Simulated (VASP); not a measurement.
# Sb in VASP: single point with PBE+D4

Aim: the single point of Sb with PBE+D4.

Program: VASP 6.6.1. These are calculated values, not measurements. Logs are shortened: lines on timing, memory, paths and dates and some standing lists are left out, and cuts for length are marked.

### 1 The cell of the first run

The cell holds a sheet with vacuum, 2 atoms: a = 4.059 Å, b = 4.059 Å, c = 27.100 Å, α = 90.00°, β = 90.00°, γ = 120.00°.

### 2 Single point, PBE+D4

File INCAR:

```
SYSTEM = Sb
ALGO = Normal
DIPOL = 0.5 0.5 0.289
EDIFF = 1E-6
ENCUT = 400
GGA = PE
GGA_COMPAT = .False.
IDIPOL = 3
ISIF = 2
ISMEAR = 0
IVDW = 13
LASPH = .True.
LCHARG = .True.
LDIPOL = .True.
LELF = .True.
LREAL = .False.
LVACPOTAV = .True.
LVHAR = .True.
LWAVE = .False.
NBANDS = 12
NELM = 120
NELMDL = -8
PREC = Accurate
SIGMA = 0.03
```

File KPOINTS:

```
k-points
0
Gamma
  12 12 1
  0 0 0
```

File POSCAR:

```
Sb
1.0
    4.0585977638      0.0000000000      0.0000000000
   -2.0292988819      3.5148487672      0.0000000000
    0.0000000000      0.0000000000     27.1000000030
Sb
2
Direct
    0.3333333333      0.6666666667      0.2582503999
    0.6666666667      0.3333333333      0.3192403749
```

Potentials or basis: VASP PAW PBE potentials, release 64 (Sb).

Command:

```console
$ cat potpaw_PBE.64/Sb/POTCAR > POTCAR
$ mpirun -np 1 vasp_std > vasp.out
```

OUTCAR:

```text
SYSTEM = Sb
   EDIFF = 1E-6
   ENCUT = 400
   GGA = PE
   ISIF = 2
   ISMEAR = 0
   IVDW = 13
   LASPH = .True.
   LREAL = .False.
   NELM = 120
   NELMDL = -8
   PREC = Accurate

 ion  position               nearest neighbor table
   1  0.333  0.667  0.258-   2 2.87   2 2.87   2 2.87
   2  0.667  0.333  0.319-   1 2.87   1 2.87   1 2.87

  LATTYP: Found a hexagonal cell.
 ALAT       =     4.0585977638
 C/A-ratio  =     6.6771830026

  Lattice vectors:

 A1 = (   4.0585977638,   0.0000000000,   0.0000000000)
 A2 = (  -2.0292988819,   3.5148487672,   0.0000000000)
 A3 = (   0.0000000000,   0.0000000000,  27.1000000030)

Analysis of symmetry for initial positions (statically):
=====================================================================
 Subroutine PRICEL returns:
 Original cell was already a primitive cell.

 Routine SETGRP: Setting up the symmetry group for a
 hexagonal supercell.

 Subroutine GETGRP returns: Found 12 space group operations
 (whereof  6 operations were pure point group operations)
 out of a pool of 24 trial point group operations.

The static configuration has the point symmetry C_3v.
 The point group associated with its full space group is D_3d.

Analysis of symmetry for dynamics (positions and initial velocities):
=====================================================================
 Subroutine PRICEL returns:
 Original cell was already a primitive cell.

 Routine SETGRP: Setting up the symmetry group for a
 hexagonal supercell.

 Subroutine GETGRP returns: Found 12 space group operations
 (whereof  6 operations were pure point group operations)
 out of a pool of 24 trial point group operations.

The dynamic configuration has the point symmetry C_3v.
 The point group associated with its full space group is D_3d.

 Subroutine INISYM returns: Found 12 space group operations
 (whereof  6 operations are pure point group operations),
 and found     1 'primitive' translations

----------------------------------------------------------------------------------------

                                     Primitive cell

  volume of cell :     386.5912

  direct lattice vectors                    reciprocal lattice vectors
     4.058597764  0.000000000  0.000000000     0.246390517  0.142253631  0.000000000
    -2.029298882  3.514848767  0.000000000     0.000000000  0.284507262  0.000000000
     0.000000000  0.000000000 27.100000003     0.000000000  0.000000000  0.036900369

  length of vectors
     4.058597764  4.058597764 27.100000003     0.284507262  0.284507262  0.036900369

  position of ions in fractional coordinates (direct lattice)
     0.333333333  0.666666667  0.258250400
     0.666666667  0.333333333  0.319240375

  ion indices of the primitive-cell ions
   primitive index   ion index
                 1           1
                 2           2

----------------------------------------------------------------------------------------

 KPOINTS: k-points

Automatic generation of k-mesh.
 Grid dimensions read from file:
 generate k-points for:   12   12    1

 Generating k-lattice:

  Cartesian coordinates                     Fractional coordinates (reciprocal lattice)
     0.020532543  0.011854469  0.000000000     0.083333333  0.000000000  0.000000000
     0.000000000  0.023708939  0.000000000     0.000000000  0.083333333  0.000000000
     0.000000000  0.000000000  0.036900369     0.000000000  0.000000000  1.000000000

  Length of vectors
     0.023708939  0.023708939  0.036900369

  Shift w.r.t. Gamma in fractional coordinates (k-lattice)
     0.000000000  0.000000000  0.000000000

 Subroutine IBZKPT returns following result:
 ===========================================

 Found     19 irreducible k-points:

 Following reciprocal coordinates:
            Coordinates               Weight
  0.000000  0.000000  0.000000      1.000000
  0.083333 -0.000000  0.000000      6.000000
  0.166667 -0.000000  0.000000      6.000000
  0.250000 -0.000000  0.000000      6.000000
  0.333333  0.000000  0.000000      6.000000
  0.416667  0.000000  0.000000      6.000000
[... 11 lines left out ...]
  0.333333  0.250000  0.000000     12.000000
  0.333333  0.333333  0.000000      2.000000
   k-points           NKPTS =     19   k-points in BZ     NKDIM =     19   number of bands    NBANDS=     12
   number of dos      NEDOS =    301   number of ions     NIONS =      2
   total plane-waves  NPLWV = 141120
   dimension x,y,z NGX =    28 NGY =   28 NGZ =  180
   dimension x,y,z NGXF=    56 NGYF=   56 NGZF=  360
   ions per type =               2
   NGX,Y,Z   is equivalent  to a cutoff of  11.47, 11.47, 11.04 a.u.
   NGXF,Y,Z  is equivalent  to a cutoff of  22.94, 22.94, 22.08 a.u.
 SYSTEM =  Sb
   PREC   = accura    normal or accurate (medium, high low for compatibility)
   ISTART =      0    job   : 0-new  1-cont  2-samecut
   ICHARG =      2    charge: 1-file 2-atom 10-const
   ISPIN  =      1    spin polarized calculation?
   LNONCOLLINEAR =      F non collinear calculations
   LSORBIT =      F    spin-orbit coupling
   LASPH  =      T    aspherical Exc in radial PAW
   ENCUT  =  400.0 eV  29.40 Ry    5.42 a.u.   6.62  6.62 44.19*2*pi/ulx,y,z
   NELM   =    120;   NELMIN=  2; NELMDL= -8     # of ELM steps
   EDIFF  = 0.1E-05   stopping-criterion for ELM
   LREAL  =      F    real-space projection
   EDIFFG = 0.1E-04   stopping-criterion for IOM
   NSW    =      0    number of steps for IOM
   IBRION =     -1    ionic relax: 0-MD 1-quasi-New 2-CG
   NFREE  =      0    steps in history (QN), initial steepest desc. (CG)
   ISIF   =      2    stress and relaxation
   ISYM   =      2    0-nonsym 1-usesym 2-fastsym
   POTIM  = 0.5000    time-step for ionic-motion
   TEBEG  =    0.0;   TEEND  =   0.0 temperature during run
   PSTRESS=    0.0 pullay stress
   NELECT =      10.0000    total number of electrons
   NUPDOWN=      -1.0000    fix difference up-down
   EMIN   =  10.00;   EMAX   =-10.00  energy-range for DOS
   EFERMI =   0.00;   METHOD = LEGACY
   ISMEAR =     0;   SIGMA  =   0.03  broadening in eV -4-tet -1-fermi 0-gaus
   EFERMI_NEDOS =   21; number of points for ismear=-14 and -15
   IALGO  =     38    algorithm
   IMIX   =      4    mixing-type and parameters
     AMIX     =   0.40;   BMIX     =  1.00
     AMIX_MAG =   1.60;   BMIX_MAG =  1.00
  volume/ion in A,a.u.               =     193.30      1304.42
  Fermi-wavevector in a.u.,A,eV,Ry     =   0.484162  0.914934  3.189383  0.234413
  Thomas-Fermi vector in A             =   1.483711
   LORBIT       =      0    0 simple, 1 ext, 2 COOP (PROOUT), +10 PAW based schemes
   GGA     = PE    functional components
   LHFCALC =     F    Hartree Fock is set to
   AEXX    =    0.0000 exact exchange contribution
   IVDW    =    13    specifies the selected vdW correction
   LEPSILON=     F    determine dielectric tensor
   LRPA    =     F    only Hartree local field effects (RPA)
 non-spin polarized calculation
 Gauss-broadening in eV      SIGMA  =   0.03
  energy-cutoff  :      400.00
  volume of cell :      386.59
 maximum number of plane-waves:      7097
 NGX is ok and might be reduce to    28

 dipolmoment           0.000000      0.000000      0.000001 electrons x Angstroem

 number of electron      10.0000000 magnetization

 dipolmoment           0.000000      0.000000     -0.000000 electrons x Angstroem

 Free energy of the ion-electron system (eV)
  ---------------------------------------------------
  ext. energy  EPLUGINS =         0.00000000
  ---------------------------------------------------
  free energy    TOTEN  =        -8.09797561 eV

  energy without entropy =       -8.09797561  energy(sigma->0) =       -8.09797561

 E-fermi :  -2.7475     XC(G=0):  -2.0176

 val. band max:       -2.9284057644   @ k =   0.0000   0.0000   0.0000
 cond. band min:      -1.7657000258   @ k =   0.3333   0.0000   0.0000
 fundamental gap:      1.1627057385
 Fermi energy:        -2.7475086754

 k-point     1 :       0.0000    0.0000    0.0000
  band No.  band energies     occupation
      1     -14.4726      2.00000
      2      -9.3921      2.00000
      3      -3.7377      2.00000
      4      -2.9284      2.00000
      5      -2.9284      2.00000
      6      -1.2766      0.00000
      7      -0.1312      0.00000
      8      -0.1312      0.00000
      9       1.2284      0.00000
     10       1.5023      0.00000
     11       1.9441      0.00000
     12       2.2315      0.00000

 k-point     2 :       0.0833   -0.0000    0.0000
  band No.  band energies     occupation
      1     -14.3957      2.00000
      2      -9.3815      2.00000
      3      -3.7007      2.00000
      4      -3.6880      2.00000
      5      -3.1094      2.00000
      6      -0.8001      0.00000
      7      -0.2105      0.00000
      8       0.0394      0.00000
      9       1.3382      0.00000
     10       1.5881      0.00000
     11       2.0277      0.00000
     12       2.3186      0.00000

 k-point     3 :       0.1667   -0.0000    0.0000
  band No.  band energies     occupation
      1     -14.1675      2.00000
      2      -9.3844      2.00000
      3      -4.8233      2.00000
      4      -3.6172      2.00000
      5      -3.5083      2.00000
      6      -1.1860      0.00000
      7       0.3617      0.00000
      8       0.3997      0.00000
      9       1.5938      0.00000
     10       1.8464      0.00000
     11       2.2716      0.00000
     12       2.5663      0.00000
[... 211 lines left out ...]
 k-point    18 :       0.3333    0.2500    0.0000
  band No.  band energies     occupation
      1     -12.0555      2.00000
      2     -11.0510      2.00000
      3      -6.4708      2.00000
      4      -5.2436      2.00000
      5      -4.5224      2.00000
      6      -1.4010      0.00000
      7       0.1778      0.00000
      8       0.7135      0.00000
      9       3.3051      0.00000
     10       3.8134      0.00000
     11       4.0948      0.00000
     12       4.5549      0.00000

 k-point    19 :       0.3333    0.3333    0.0000
  band No.  band energies     occupation
      1     -11.5401      2.00000
      2     -11.5401      2.00000
      3      -6.6507      2.00000
      4      -4.8736      2.00000
      5      -4.8736      2.00000
      6      -1.6125      0.00000
      7       0.5713      0.00000
      8       0.5713      0.00000
      9       3.5770      0.00000
     10       4.4017      0.00000
     11       4.4017      0.00000
     12       4.8578      0.00000

------------------------ aborting loop because EDIFF is reached ----------------------------------------

 vacuum level on the upper side and lower side of the slab       (xc-potential included)        -0.126        -0.127

  DFT-D4 for vdW energy calculation

  Edisp (eV):   -0.55426

  FORCE on cell =-STRESS in cart. coord.  units (eV):
  Direction    XX          YY          ZZ          XY          YZ          ZX
  --------------------------------------------------------------------------------------
  -------------------------------------------------------------------------------------
  Total       0.03126     0.03126     0.13922     0.00000     0.00000    -0.00000
  in kB       0.12957     0.12957     0.57698     0.00000     0.00000    -0.00000
  external pressure =        0.28 kB  Pullay stress =        0.00 kB

 VOLUME and BASIS-vectors are now :
 -----------------------------------------------------------------------------
  energy-cutoff  :      400.00
  volume of cell :      386.59
      direct lattice vectors                 reciprocal lattice vectors
     4.058597764  0.000000000  0.000000000     0.246390517  0.142253631  0.000000000
    -2.029298882  3.514848767  0.000000000     0.000000000  0.284507262  0.000000000
     0.000000000  0.000000000 27.100000003     0.000000000  0.000000000  0.036900369

 POSITION                                       TOTAL-FORCE (eV/Angst)
 -----------------------------------------------------------------------------------
     -0.00000      2.34323      6.99859        -0.000000      0.000000     -0.081839
      2.02930      1.17162      8.65141         0.000000      0.000000      0.081839
 -----------------------------------------------------------------------------------
    total drift:                               -0.000000      0.000000     -0.000002

  FREE ENERGIE OF THE ION-ELECTRON SYSTEM (eV)
  ---------------------------------------------------
  free  energy   TOTEN  =        -8.6522362157 eV

  energy  without entropy=       -8.6522362157  energy(sigma->0) =       -8.65223622

 vacuum level on the upper side and lower side of the slab         1.781         1.781
```

Run time: 2.3 min. Hardware: 1 thread of Intel Xeon 8481C, shared host; peak memory 0.35 GiB.

Results:

```yaml
Free_energy: -8.6522 eV
Largest_force: 0.082 eV/Å
Band_gap_on_the_k_mesh: 1.16 eV (least direct gap 1.65 eV)
Dispersion_energy_per_atom: -0.277 eV
Ionisation_potential_of_the_upper_face: 4.71 eV
```

Forces in eV/Å, atoms in the order of the input:
```
Sb   0.000  0.000 -0.082
Sb   0.000  0.000  0.082
```

Levels at points of the mesh, in eV from the valence-band top:
| k point | band 3 | band 4 | band 5 | band 6 | band 7 | band 8 |
| --- | --- | --- | --- | --- | --- | --- |
| (0.00, 0.00, 0.00) | -0.81 | 0.00 | 0.00 | 1.65 | 2.80 | 2.80 |
| (0.50, 0.00, 0.00) | -3.13 | -1.64 | -1.63 | 1.56 | 2.29 | 3.52 |

Caveat: spin-orbit coupling is left out, which moves the levels of the heavy elements.
